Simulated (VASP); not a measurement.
# YbTl2BrO4: single point with RPBE

Crystal: YbTl2BrO4.

```
Br Tl O Yb
1.0
     3.83070    0.00000    0.00000
     0.00000    3.83070    0.00000
     0.00000    0.00000    9.08683
Br Tl O Yb
1 2 4 1
Cartesian
  0.0000 0.0000 4.5434
  1.9154 1.9154 6.6270
  1.9154 1.9154 2.4598
  1.9154 0.0000 7.7329
  0.0000 1.9154 7.7329
  1.9154 0.0000 1.3539
  0.0000 1.9154 1.3539
  0.0000 0.0000 0.0000
```

```json
{
 "Program": "VASP 6.6.1",
 "Task": "single point",
 "Functional": "RPBE",
 "Potentials or basis": "VASP PAW PBE potentials, release 64 (Br, Tl_d, O, Yb)",
 "Cutoff": "600 eV",
 "k mesh": "5 × 5 × 2",
 "Occupations": "gaussian, width 0.025 eV",
 "Spin": "no spin polarisation",
 "Dipole correction": "no",
 "Further INCAR settings": "ALGO = Normal; EDIFF = 1e-06; NBANDS = 50"
}
```

```json
{"Pressure": "7.9 GPa", "Largest force": "0.172 eV/Å", "Band gap on the k mesh": "zero (an odd number of electrons rules out a gap without spin polarisation)"}
```

Forces on the atoms (eV/Å):
```
Br   0.000  0.000  0.000
Tl   0.000  0.000 -0.172
Tl   0.000  0.000  0.172
O    0.000  0.000 -0.008
O    0.000  0.000 -0.008
O    0.000  0.000  0.008
O    0.000  0.000  0.008
Yb   0.000  0.000  0.000
```

Stress tensor (GPa, compression positive):
```
10.52  0.00  0.00
 0.00 10.52  0.00
 0.00  0.00  2.79
```

Levels at points of the mesh, in eV from the Fermi level:
```
           k point  band 36  band 37  band 38  band 39  band 40  band 41  band 42  band 43  band 44  band 45
(0.00, 0.00, 0.00)    -0.49    -0.41    -0.41    -0.23     0.05     0.05     0.10     1.67     4.05     6.31
(0.00, 0.00, 0.50)    -0.41    -0.41    -0.40     0.05     0.05     0.09     0.59     0.64     4.95     5.99
```

Run time: 9.3 min on 1 thread of Intel(R) Xeon(R) Processor (Emerald Rapids), on a shared host, peak memory 0.35 GiB.

Caveat: the stress differs along the axes, from 3 to 11 GPa; the PAW data sets were made with another functional, which shifts forces and pressure a little; spin-orbit coupling is left out, which moves the levels of the heavy elements; an odd number of electrons without spin polarisation forces a metal; a magnetic or distorted state may lie lower. With open d or f shells a metallic result of RPBE can be an artefact of self-interaction; +U or a hybrid may open a gap.
